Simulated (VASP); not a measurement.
# BiTe3 (Pm-3m) in VASP: notebook

BiTe3 is run at these levels: PBE; tasks: single point.

Program: VASP 6.6.1. These are calculated values, not measurements. Logs are shortened: lines on timing, memory, paths and dates and some standing lists are left out, and cuts for length are marked.

## Step 1: The cell of the first run

It takes space group Pm-3m (No. 221, cubic). The conventional cell has a = 5.966 Å, b = 5.966 Å, c = 5.966 Å, α = 90.00°, β = 90.00°, γ = 90.00°. Bi (site symmetry m-3m) has 6 Te at 2.98 Å within 3.9 Å. Te (site symmetry 4/mmm) has 2 Bi at 2.98 Å within 3.9 Å.

The cell was generated, and may not be a known phase.

## Step 2: Single point, PBE

Contents of INCAR:

```
SYSTEM = BiTe3
  PREC = Accurate
  ENCUT = 500
  EDIFF = 1E-6
  ISMEAR = 0
  SIGMA = 0.2
  LREAL = .False.
  LASPH = .True.
  NELM = 120
  ALGO = Normal
  ISIF = 2
  LWAVE = .False.
  LCHARG = .False.
  GGA = PE
  NBANDS = 24
  GGA_COMPAT = .False.
```

Contents of KPOINTS:

```
regular mesh
0
Gamma
  4 4 4
  0 0 0
```

Contents of POSCAR:

```
BiTe3
1.0
    5.9660428075      0.0000000000      0.0000000000
    0.0000000000      5.9660428075      0.0000000000
    0.0000000000      0.0000000000      5.9660428075
Bi Te
1 3
Direct
    0.5000000000      0.5000000000      0.5000000000
    0.0000000000      0.5000000000      0.5000000000
    0.5000000000      0.0000000000      0.5000000000
    0.5000000000      0.5000000000      0.0000000000
```

Potentials or basis: VASP PAW PBE potentials, release 64 (Bi_d, Te).

Command:

```
> cat potpaw_PBE.64/Bi_d/POTCAR potpaw_PBE.64/Te/POTCAR > POTCAR
> mpirun -np 1 vasp_std > vasp.out
```

OUTCAR:

```text
SYSTEM = BiTe3
   PREC = Accurate
   ENCUT = 500
   EDIFF = 1E-6
   ISMEAR = 0
   LREAL = .False.
   LASPH = .True.
   NELM = 120
   ISIF = 2
   GGA = PE

 ion  position               nearest neighbor table
   1  0.500  0.500  0.500-   2 2.98   3 2.98   4 2.98   4 2.98   3 2.98   2 2.98
   2  0.000  0.500  0.500-   1 2.98   1 2.98
   3  0.500  0.000  0.500-   1 2.98   1 2.98
   4  0.500  0.500  0.000-   1 2.98   1 2.98

  LATTYP: Found a simple cubic cell.
 ALAT       =     5.9660428075

  Lattice vectors:

 A1 = (   5.9660428075,   0.0000000000,   0.0000000000)
 A2 = (   0.0000000000,   5.9660428075,   0.0000000000)
 A3 = (   0.0000000000,   0.0000000000,   5.9660428075)

Analysis of symmetry for initial positions (statically):
=====================================================================
 Subroutine PRICEL returns:
 Original cell was already a primitive cell.

 Routine SETGRP: Setting up the symmetry group for a
 simple cubic supercell.

 Subroutine GETGRP returns: Found 48 space group operations
 (whereof 48 operations were pure point group operations)
 out of a pool of 48 trial point group operations.

The static configuration has the point symmetry O_h .

Analysis of symmetry for dynamics (positions and initial velocities):
=====================================================================
 Subroutine PRICEL returns:
 Original cell was already a primitive cell.

 Routine SETGRP: Setting up the symmetry group for a
 simple cubic supercell.

 Subroutine GETGRP returns: Found 48 space group operations
 (whereof 48 operations were pure point group operations)
 out of a pool of 48 trial point group operations.

The dynamic configuration has the point symmetry O_h .

 Subroutine INISYM returns: Found 48 space group operations
 (whereof 48 operations are pure point group operations),
 and found     1 'primitive' translations

----------------------------------------------------------------------------------------

                                     Primitive cell

  volume of cell :     212.3533

  direct lattice vectors                    reciprocal lattice vectors
     5.966042808  0.000000000  0.000000000     0.167615291  0.000000000  0.000000000
     0.000000000  5.966042808  0.000000000     0.000000000  0.167615291  0.000000000
     0.000000000  0.000000000  5.966042808     0.000000000  0.000000000  0.167615291

  length of vectors
     5.966042808  5.966042808  5.966042808     0.167615291  0.167615291  0.167615291

  position of ions in fractional coordinates (direct lattice)
     0.500000000  0.500000000  0.500000000
     0.000000000  0.500000000  0.500000000
     0.500000000  0.000000000  0.500000000
     0.500000000  0.500000000  0.000000000

  ion indices of the primitive-cell ions
   primitive index   ion index
                 1           1
                 2           2
                 3           3
                 4           4

----------------------------------------------------------------------------------------

 KPOINTS: regular mesh

Automatic generation of k-mesh.
 Grid dimensions read from file:
 generate k-points for:    4    4    4

 Generating k-lattice:

  Cartesian coordinates                     Fractional coordinates (reciprocal lattice)
     0.041903823  0.000000000  0.000000000     0.250000000  0.000000000  0.000000000
     0.000000000  0.041903823  0.000000000     0.000000000  0.250000000  0.000000000
     0.000000000  0.000000000  0.041903823     0.000000000  0.000000000  0.250000000

  Length of vectors
     0.041903823  0.041903823  0.041903823

  Shift w.r.t. Gamma in fractional coordinates (k-lattice)
     0.000000000  0.000000000  0.000000000

 Subroutine IBZKPT returns following result:
 ===========================================

 Found     10 irreducible k-points:

 Following reciprocal coordinates:
            Coordinates               Weight
  0.000000  0.000000  0.000000      1.000000
  0.250000  0.000000  0.000000      6.000000
  0.500000  0.000000  0.000000      3.000000
  0.250000  0.250000  0.000000     12.000000
  0.500000  0.250000  0.000000     12.000000
  0.500000  0.500000  0.000000      3.000000
  0.250000  0.250000  0.250000      8.000000
  0.500000  0.250000  0.250000     12.000000
  0.500000  0.500000  0.250000      6.000000
  0.500000  0.500000  0.500000      1.000000
   k-points           NKPTS =     10   k-points in BZ     NKDIM =     10   number of bands    NBANDS=     24
   number of dos      NEDOS =    301   number of ions     NIONS =      4
   total plane-waves  NPLWV = 110592
   dimension x,y,z NGX =    48 NGY =   48 NGZ =   48
   dimension x,y,z NGXF=    96 NGYF=   96 NGZF=   96
   ions per type =               1   3
   NGX,Y,Z   is equivalent  to a cutoff of  13.38, 13.38, 13.38 a.u.
   NGXF,Y,Z  is equivalent  to a cutoff of  26.75, 26.75, 26.75 a.u.
 SYSTEM =  BiTe3
   PREC   = accura    normal or accurate (medium, high low for compatibility)
   ISTART =      0    job   : 0-new  1-cont  2-samecut
   ICHARG =      2    charge: 1-file 2-atom 10-const
   ISPIN  =      1    spin polarized calculation?
   LNONCOLLINEAR =      F non collinear calculations
   LSORBIT =      F    spin-orbit coupling
   LASPH  =      T    aspherical Exc in radial PAW
   ENCUT  =  500.0 eV  36.75 Ry    6.06 a.u.  10.88 10.88 10.88*2*pi/ulx,y,z
   NELM   =    120;   NELMIN=  2; NELMDL= -5     # of ELM steps
   EDIFF  = 0.1E-05   stopping-criterion for ELM
   LREAL  =      F    real-space projection
   EDIFFG = 0.1E-04   stopping-criterion for IOM
   NSW    =      0    number of steps for IOM
   IBRION =     -1    ionic relax: 0-MD 1-quasi-New 2-CG
   NFREE  =      0    steps in history (QN), initial steepest desc. (CG)
   ISIF   =      2    stress and relaxation
   ISYM   =      2    0-nonsym 1-usesym 2-fastsym
   POTIM  = 0.5000    time-step for ionic-motion
   TEBEG  =    0.0;   TEEND  =   0.0 temperature during run
   PSTRESS=    0.0 pullay stress
   NELECT =      33.0000    total number of electrons
   NUPDOWN=      -1.0000    fix difference up-down
   EMIN   =  10.00;   EMAX   =-10.00  energy-range for DOS
   EFERMI =   0.00;   METHOD = LEGACY
   ISMEAR =     0;   SIGMA  =   0.20  broadening in eV -4-tet -1-fermi 0-gaus
   EFERMI_NEDOS =   21; number of points for ismear=-14 and -15
   IALGO  =     38    algorithm
   IMIX   =      4    mixing-type and parameters
     AMIX     =   0.40;   BMIX     =  1.00
     AMIX_MAG =   1.60;   BMIX_MAG =  1.00
  volume/ion in A,a.u.               =      53.09       358.26
  Fermi-wavevector in a.u.,A,eV,Ry     =   0.880156  1.663254 10.540094  0.774675
  Thomas-Fermi vector in A             =   2.000478
   LORBIT       =      0    0 simple, 1 ext, 2 COOP (PROOUT), +10 PAW based schemes
   GGA     = PE    functional components
   LHFCALC =     F    Hartree Fock is set to
   AEXX    =    0.0000 exact exchange contribution
   IVDW    =     0    specifies the selected vdW correction
   LEPSILON=     F    determine dielectric tensor
   LRPA    =     F    only Hartree local field effects (RPA)
 non-spin polarized calculation
 Gauss-broadening in eV      SIGMA  =   0.20
  energy-cutoff  :      500.00
  volume of cell :      212.35
 maximum number of plane-waves:      5449
 NGX is ok and might be reduce to    48
   NGX = 21   NGY = 21   NGZ = 21

 number of electron      32.9999997 magnetization

 Free energy of the ion-electron system (eV)
  ---------------------------------------------------
  ext. energy  EPLUGINS =         0.00000000
  ---------------------------------------------------
  free energy    TOTEN  =       -10.66955503 eV

  energy without entropy =      -10.52472754  energy(sigma->0) =      -10.59714128

 E-fermi :   1.2716     XC(G=0):  -6.9570

 val. band max:        1.1952418047   @ k =   0.5000   0.2500   0.0000
 cond. band min:       1.4011460874   @ k =   0.2500   0.2500   0.0000
 fundamental gap:      0.2059042827
 Fermi energy:         1.2715749441

 k-point     1 :       0.0000    0.0000    0.0000
  band No.  band energies     occupation
      1     -21.7181      2.00000
      2     -21.7181      2.00000
      3     -21.6663      2.00000
      4     -21.6663      2.00000
      5     -21.6663      2.00000
      6     -11.2505      2.00000
[... 16 lines left out ...]
     23       7.3709      0.00000
     24       7.3709      0.00000

 k-point     2 :       0.2500    0.0000    0.0000
  band No.  band energies     occupation
      1     -21.7181      2.00000
      2     -21.7177      2.00000
      3     -21.6665      2.00000
      4     -21.6665      2.00000
      5     -21.6663      2.00000
      6     -11.1270      2.00000
[... 16 lines left out ...]
     23       6.9206      0.00000
     24       7.5286      0.00000

 k-point     3 :       0.5000    0.0000    0.0000
  band No.  band energies     occupation
      1     -21.7181      2.00000
      2     -21.7174      2.00000
      3     -21.6668      2.00000
      4     -21.6668      2.00000
      5     -21.6663      2.00000
      6     -10.9736      2.00000
[... 16 lines left out ...]
     23       7.2336      0.00000
     24       7.7002      0.00000

 k-point     4 :       0.2500    0.2500    0.0000
  band No.  band energies     occupation
      1     -21.7179      2.00000
      2     -21.7175      2.00000
      3     -21.6668      2.00000
      4     -21.6665      2.00000
      5     -21.6665      2.00000
      6     -10.9937      2.00000
[... 16 lines left out ...]
     23       7.3914      0.00000
     24       7.6065      0.00000

 k-point     5 :       0.5000    0.2500    0.0000
  band No.  band energies     occupation
      1     -21.7178      2.00000
      2     -21.7172      2.00000
      3     -21.6670      2.00000
      4     -21.6667      2.00000
      5     -21.6665      2.00000
      6     -10.8239      2.00000
[... 73 lines left out ...]
 k-point     8 :       0.5000    0.2500    0.2500
  band No.  band energies     occupation
      1     -21.7175      2.00000
      2     -21.7172      2.00000
      3     -21.6670      2.00000
      4     -21.6670      2.00000
      5     -21.6668      2.00000
      6     -10.6573      2.00000
[... 16 lines left out ...]
     23       7.4737      0.00000
     24       7.8911      0.00000

 k-point     9 :       0.5000    0.5000    0.2500
  band No.  band energies     occupation
      1     -21.7174      2.00000
      2     -21.7170      2.00000
      3     -21.6672      2.00000
      4     -21.6670      2.00000
      5     -21.6670      2.00000
      6     -10.4237      2.00000
[... 16 lines left out ...]
     23       8.2018      0.00000
     24       8.2018      0.00000

 k-point    10 :       0.5000    0.5000    0.5000
  band No.  band energies     occupation
      1     -21.7170      2.00000
      2     -21.7170      2.00000
      3     -21.6672      2.00000
      4     -21.6672      2.00000
      5     -21.6672      2.00000
      6     -10.1017      2.00000
[... 16 lines left out ...]
     23       8.5341      0.00000
     24       8.5341      0.00000

------------------------ aborting loop because EDIFF is reached ----------------------------------------

  FORCE on cell =-STRESS in cart. coord.  units (eV):
  Direction    XX          YY          ZZ          XY          YZ          ZX
  --------------------------------------------------------------------------------------
  -------------------------------------------------------------------------------------
  Total        0.9820826      0.9820826      0.9820826      0.0000000      0.0000000      0.0000000
  in kB        7.4096812      7.4096812      7.4096812      0.0000000      0.0000000      0.0000000
  external PRESSURE =       7.4096812 kB  Pullay stress =       0.0000000 kB

 VOLUME and BASIS-vectors are now :
 -----------------------------------------------------------------------------
  energy-cutoff  :      500.00
  volume of cell :      212.35
      direct lattice vectors                 reciprocal lattice vectors
     5.966042808  0.000000000  0.000000000     0.167615291  0.000000000  0.000000000
     0.000000000  5.966042808  0.000000000     0.000000000  0.167615291  0.000000000
     0.000000000  0.000000000  5.966042808     0.000000000  0.000000000  0.167615291

 POSITION                                       TOTAL-FORCE (eV/Angst)
 -----------------------------------------------------------------------------------
      2.98302      2.98302      2.98302         0.000000      0.000000      0.000000
      0.00000      2.98302      2.98302         0.000000      0.000000      0.000000
      2.98302      0.00000      2.98302         0.000000      0.000000      0.000000
      2.98302      2.98302      0.00000         0.000000      0.000000      0.000000
 -----------------------------------------------------------------------------------
    total drift:                                0.000000     -0.000000     -0.000000

  FREE ENERGIE OF THE ION-ELECTRON SYSTEM (eV)
  ---------------------------------------------------
  free  energy   TOTEN  =       -10.6695550269 eV

  energy  without entropy=      -10.5247275376  energy(sigma->0) =      -10.59714128
```

Wall time 55 s (1 thread of Intel Xeon 8481C, shared host); peak memory 0.33 GiB.

Results:

| Item | Value |
| --- | --- |
| Free energy | -10.6696 eV |
| Pressure | 0.7 GPa |
| Band gap on the k mesh | zero (an odd number of electrons rules out a gap without spin polarisation) |

Caveat: spin-orbit coupling is left out, which moves the levels of the heavy elements; an odd number of electrons without spin polarisation forces a metal; a magnetic or distorted state may lie lower.

## Step 3: Single point, PBE

This run uses another cell than the first one, of 29.21 Å³/atom.

Contents of INCAR:

```
SYSTEM = BiTe3
  PREC = Accurate
  ENCUT = 500
  EDIFF = 1E-6
  ISMEAR = 0
  SIGMA = 0.2
  LREAL = .FALSE.
  LASPH = .TRUE.
  NELM = 120
  ALGO = Normal
  ISIF = 2
  LWAVE = .FALSE.
  LCHARG = .FALSE.
  GGA = PE
  NBANDS = 24
  GGA_COMPAT = .FALSE.
```

Contents of KPOINTS:

```
regular mesh
0
G
  4 4 4
  0 0 0
```

Contents of POSCAR:

```
BiTe3
1.0
    4.8886800944      0.0000000000      0.0000000000
    0.0000000000      4.8886800944      0.0000000000
    0.0000000000      0.0000000000      4.8886800944
Bi Te
1 3
Direct
    0.0000000000      0.0000000000      0.0000000000
    0.0000000000      0.5000000000      0.5000000000
    0.5000000000      0.0000000000      0.5000000000
    0.5000000000      0.5000000000      0.0000000000
```

Potentials or basis: VASP PAW PBE potentials, release 64 (Bi_d, Te).

Command:

```
> cat potpaw_PBE.64/Bi_d/POTCAR potpaw_PBE.64/Te/POTCAR > POTCAR
> mpirun -np 1 vasp_std > vasp.out
```

Wall time 24 s (1 thread of Intel Xeon (Emerald Rapids), shared host); peak memory 0.21 GiB.

The run converged. Its results:

* Free energy: -12.0172 eV
* Pressure: 0.5 GPa
* Band gap on the k mesh: zero (an odd number of electrons rules out a gap without spin polarisation)

Levels at points of the mesh, in eV from the Fermi level:
| k point | band 14 | band 15 | band 16 | band 17 | band 18 | band 19 | band 20 | band 21 |
| --- | --- | --- | --- | --- | --- | --- | --- | --- |
| (0.00, 0.00, 0.00) | -0.95 | -0.95 | -0.18 | -0.18 | -0.18 | 3.60 | 3.60 | 3.60 |
| (0.50, 0.00, 0.00) | -2.10 | -1.83 | -1.11 | -0.33 | 0.55 | 0.55 | 1.47 | 1.47 |
| (0.50, 0.50, 0.00) | -2.19 | -2.19 | -2.19 | -1.14 | 1.42 | 1.44 | 2.52 | 2.52 |
| (0.50, 0.50, 0.50) | 1.48 | 1.48 | 1.48 | 1.59 | 1.59 | 3.11 | 3.11 | 3.11 |

Caveat: spin-orbit coupling is left out, which moves the levels of the heavy elements; an odd number of electrons without spin polarisation forces a metal; a magnetic or distorted state may lie lower.

The gap in the log of VASP goes by the Fermi energy; the results here count the filled bands.